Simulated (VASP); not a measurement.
# Hf3TiO3 (P6/mmm) in VASP: single point with PBE

Aim: the single point of Hf3TiO3 with PBE.

Everything below comes from runs of VASP 6.6.1. Logs are shortened: lines on timing, memory, paths and dates and some standing lists are left out, and cuts for length are marked.

## 1. The cell of the first run

Symmetry: P6/mmm, No. 191, hexagonal system. The conventional cell has a = 6.685 Å, b = 6.685 Å, c = 4.895 Å, α = 90.00°, β = 90.00°, γ = 120.00°. Within 3.2 Å of Hf (site symmetry 6/mmm) lie 2 Ti at 2.45 Å. Hf (site symmetry -6m2) has 3 O at 1.93 Å within 2.6 Å. Within 3.2 Å of Ti (site symmetry 6/mmm) lie 2 Hf at 2.45 Å. O (site symmetry mmm) has 2 Hf at 1.93 Å within 2.6 Å.

The cell was generated, and may not be a known phase.

## 2. Single point, PBE, collinear spin

Contents of INCAR:

```
SYSTEM = Hf3TiO3
ALGO = Normal ; EDIFF = 1E-6
ENCUT = 600 ; GGA = PE
GGA_COMPAT = .FALSE. ; ISIF = 2
ISMEAR = 0 ; ISPIN = 2
LASPH = .TRUE. ; LCHARG = .TRUE.
LELF = .TRUE. ; LMAXMIX = 4
LORBIT = 11 ; LREAL = .FALSE.
LVHAR = .TRUE. ; LWAVE = .FALSE.
MAGMOM = 0 0 0 1 0 0 0 ; NBANDS = 43
NELM = 200 ; PREC = Accurate
SIGMA = 0.2
```

Contents of KPOINTS:

```
k-points
0
G
  4 4 3
  0 0 0
```

Contents of POSCAR:

```
Hf3TiO3
1.0
    6.6850942150      0.0000000036      0.0000000000
   -3.3425471106      5.7894614150      0.0000000000
    0.0000000000      0.0000000000      4.8947551279
Hf Ti O
3 1 3
Direct
    0.0000000000      0.0000000000      0.5000000000
    0.3333333333      0.6666666667      0.0000000000
    0.6666666667      0.3333333333      0.0000000000
    0.0000000000      0.0000000000      0.0000000000
    0.5000000000      0.0000000000      0.0000000000
    0.0000000000      0.5000000000      0.0000000000
    0.5000000000      0.5000000000      0.0000000000
```

Potentials or basis: VASP PAW PBE potentials, release 64 (Hf_pv, Ti_sv, O).

Started as:

```sh
cat potpaw_PBE.64/Hf_pv/POTCAR potpaw_PBE.64/Ti_sv/POTCAR potpaw_PBE.64/O/POTCAR > POTCAR
mpirun -np 1 vasp_std > vasp.out
```

OUTCAR:

```text
SYSTEM = Hf3TiO3
   EDIFF = 1E-6
   ENCUT = 600
   GGA = PE
   ISIF = 2
   ISMEAR = 0
   ISPIN = 2
   LASPH = .TRUE.
   LORBIT = 11
   LREAL = .FALSE.
   NELM = 200
   PREC = Accurate

 ion  position               nearest neighbor table
   1  0.000  0.000  0.500-   4 2.45   4 2.45
   2  0.333  0.667  0.000-   5 1.93   6 1.93   7 1.93   3 3.86   3 3.86   3 3.86
   3  0.667  0.333  0.000-   5 1.93   6 1.93   7 1.93   2 3.86   2 3.86   2 3.86
   4  0.000  0.000  0.000-   1 2.45   1 2.45
   5  0.500  0.000  0.000-   2 1.93   3 1.93
   6  0.000  0.500  0.000-   2 1.93   3 1.93
   7  0.500  0.500  0.000-   2 1.93   3 1.93

  LATTYP: Found a hexagonal cell.
 ALAT       =     6.6850942150
 C/A-ratio  =     0.7321894008

  Lattice vectors:

 A1 = (   6.6850942150,   0.0000000036,   0.0000000000)
 A2 = (  -3.3425471106,   5.7894614150,   0.0000000000)
 A3 = (   0.0000000000,   0.0000000000,   4.8947551279)

Analysis of symmetry for initial positions (statically):
=====================================================================
 Subroutine PRICEL returns:
 Original cell was already a primitive cell.

 Routine SETGRP: Setting up the symmetry group for a
 hexagonal supercell.

 Subroutine GETGRP returns: Found 24 space group operations
 (whereof 24 operations were pure point group operations)
 out of a pool of 24 trial point group operations.

The static configuration has the point symmetry D_6h.

Analysis of symmetry for dynamics (positions and initial velocities):
=====================================================================
 Subroutine PRICEL returns:
 Original cell was already a primitive cell.

 Routine SETGRP: Setting up the symmetry group for a
 hexagonal supercell.

 Subroutine GETGRP returns: Found 24 space group operations
 (whereof 24 operations were pure point group operations)
 out of a pool of 24 trial point group operations.

The dynamic configuration has the point symmetry D_6h.

Analysis of structural, dynamic, and magnetic symmetry:
=====================================================================
 Subroutine PRICEL returns:
 Original cell was already a primitive cell.

 Routine SETGRP: Setting up the symmetry group for a
 hexagonal supercell.

 Subroutine GETGRP returns: Found 24 space group operations
 (whereof 24 operations were pure point group operations)
 out of a pool of 24 trial point group operations.

The overall configuration has the point symmetry D_6h.
[... 128 lines left out ...]
 NGX is ok and might be reduce to    54

 number of electron      59.9999994 magnetization       0.0015942

 Free energy of the ion-electron system (eV)
  ---------------------------------------------------
  ext. energy  EPLUGINS =         0.00000000
  ---------------------------------------------------
  free energy    TOTEN  =       -58.14627503 eV

  energy without entropy =      -58.03285777  energy(sigma->0) =      -58.08956640

 E-fermi :   1.9882     XC(G=0):  -8.3379

 val. band max:        1.8968424050   @ k =   0.5000  -0.0000   0.3333
 cond. band min:       2.0301514374   @ k =   0.2500  -0.0000   0.0000
 fundamental gap:      0.1333090324
 Fermi energy:         1.9882283912

 spin component 1

 k-point     1 :       0.0000    0.0000    0.0000
  band No.  band energies     occupation
      1     -54.7330      1.00000
      2     -31.2928      1.00000
      3     -31.2928      1.00000
      4     -31.1975      1.00000
      5     -30.3371      1.00000
      6     -30.3371      1.00000
[... 349 lines left out ...]
     41       4.7099      0.00000
     42       5.0033      0.00000
 Fermi energy:         1.9882283912

 spin component 2

 k-point     1 :       0.0000    0.0000    0.0000
  band No.  band energies     occupation
      1     -54.7315      1.00000
      2     -31.2913      1.00000
      3     -31.2913      1.00000
      4     -31.1963      1.00000
      5     -30.3371      1.00000
      6     -30.3371      1.00000
[... 349 lines left out ...]
     41       4.7098      0.00000
     42       5.0032      0.00000
 [bands above 42 left out]

------------------------ aborting loop because EDIFF is reached ----------------------------------------

  FORCE on cell =-STRESS in cart. coord.  units (eV):
  Direction    XX          YY          ZZ          XY          YZ          ZX
  --------------------------------------------------------------------------------------
  -------------------------------------------------------------------------------------
  Total       -0.7199075     -0.7199075     -0.5590738     -0.0000000     -0.0000000      0.0000000
  in kB       -6.0885042     -6.0885042     -4.7282786     -0.0000000     -0.0000000      0.0000000
  external PRESSURE =      -5.6350957 kB  Pullay stress =       0.0000000 kB

 VOLUME and BASIS-vectors are now :
 -----------------------------------------------------------------------------
  energy-cutoff  :      600.00
  volume of cell :      189.44
      direct lattice vectors                 reciprocal lattice vectors
     6.685094215  0.000000004  0.000000000     0.149586523  0.086363819  0.000000000
    -3.342547111  5.789461415  0.000000000    -0.000000000  0.172727639  0.000000000
     0.000000000  0.000000000  4.894755128     0.000000000  0.000000000  0.204300312

 POSITION                                       TOTAL-FORCE (eV/Angst)
 -----------------------------------------------------------------------------------
      0.00000      0.00000      2.44738        -0.000000      0.000000      0.000000
     -0.00000      3.85964      0.00000         0.000000      0.000000     -0.000000
      3.34255      1.92982      0.00000        -0.000000     -0.000000      0.000000
      0.00000      0.00000      0.00000        -0.000000      0.000000      0.000000
      3.34255      0.00000      0.00000        -0.000000      0.000000      0.000000
     -1.67127      2.89473      0.00000        -0.000000      0.000000      0.000000
      1.67127      2.89473      0.00000         0.000000      0.000000      0.000000
 -----------------------------------------------------------------------------------
    total drift:                                0.000000      0.000000     -0.000000

  FREE ENERGIE OF THE ION-ELECTRON SYSTEM (eV)
  ---------------------------------------------------
  free  energy   TOTEN  =       -58.1462750254 eV

  energy  without entropy=      -58.0328577745  energy(sigma->0) =      -58.08956640

 total charge

# of ion       s       p       d       tot
------------------------------------------
    1        0.482   6.070   1.657   8.209
    2        0.366   6.531   1.615   8.512
    3        0.366   6.531   1.615   8.512
    4        2.169   6.019   2.205  10.393
    5        1.580   3.497   0.000   5.077
    6        1.580   3.497   0.000   5.077
    7        1.580   3.497   0.000   5.077
--------------------------------------------------
tot          8.122  35.642   7.093  50.856

 magnetization (x)

# of ion       s       p       d       tot
------------------------------------------
    1       -0.000   0.000   0.000   0.000
    2       -0.000  -0.000  -0.000  -0.000
    3       -0.000  -0.000  -0.000  -0.000
    4        0.000   0.000   0.001   0.001
    5        0.000  -0.000   0.000   0.000
    6        0.000  -0.000   0.000   0.000
    7        0.000  -0.000   0.000   0.000
--------------------------------------------------
tot         -0.000   0.000   0.001   0.001
```

OSZICAR:

```text
N       E                     dE             d eps       ncg     rms          rms(c)
DAV:   1     0.505212985095E+03    0.50521E+03   -0.32219E+04  1376   0.144E+03
DAV:   2    -0.158271259914E+02   -0.52104E+03   -0.49940E+03  1725   0.380E+02
DAV:   3    -0.673232210608E+02   -0.51496E+02   -0.50448E+02  1947   0.106E+02
[... 11 lines left out ...]
DAV:  15    -0.581462501481E+02   -0.27193E-04   -0.43960E-05  1896   0.232E-02    0.254E-02
DAV:  16    -0.581462626373E+02   -0.12489E-04   -0.19290E-05  1765   0.125E-02    0.156E-02
DAV:  17    -0.581462716224E+02   -0.89852E-05   -0.23182E-05  1792   0.132E-02    0.704E-03
DAV:  18    -0.581462740752E+02   -0.24527E-05   -0.63349E-06  1536   0.732E-03    0.546E-03
DAV:  19    -0.581462750254E+02   -0.95020E-06   -0.28263E-06  1232   0.496E-03
   1 F= -.58146275E+02 E0= -.58089566E+02  d E =-.113417E+00  mag=     0.0006
```

stdout:

```text
POSCAR found type information on POSCAR HfTiO
 POSCAR found :  3 types and       7 ions
 scaLAPACK will be used
 LDA part: xc-table for (Slater+PW92), standard interpolation
 POSCAR, INCAR and KPOINTS ok, starting setup
 FFT: planning ... GRIDC
 FFT: planning ... GRID_SOFT
 FFT: planning ... GRID
 WAVECAR not read
 entering main loop
```

Run time: 6 min. Hardware: 1 thread of AMD EPYC 9755, shared host; peak memory 0.45 GiB.

What came out:

```yaml
Free_energy: -58.1463 eV
Pressure: -0.6 GPa
Band_gap_on_the_k_mesh: zero (filled and empty bands overlap)
Net_moment: 0.00 μB per cell
Valence_electrons_inside_the_program's_atomic_spheres: Hf 8.21, 8.51 (each value once); Ti 10.39; O 5.08
```

Caveat: the k points lie up to 0.43 Å⁻¹ apart, too coarse for converged energies and pressures of a metal; spin-orbit coupling is left out, which moves the levels of the heavy elements.

The gap in the log of VASP goes by the Fermi energy; the results here count the filled bands.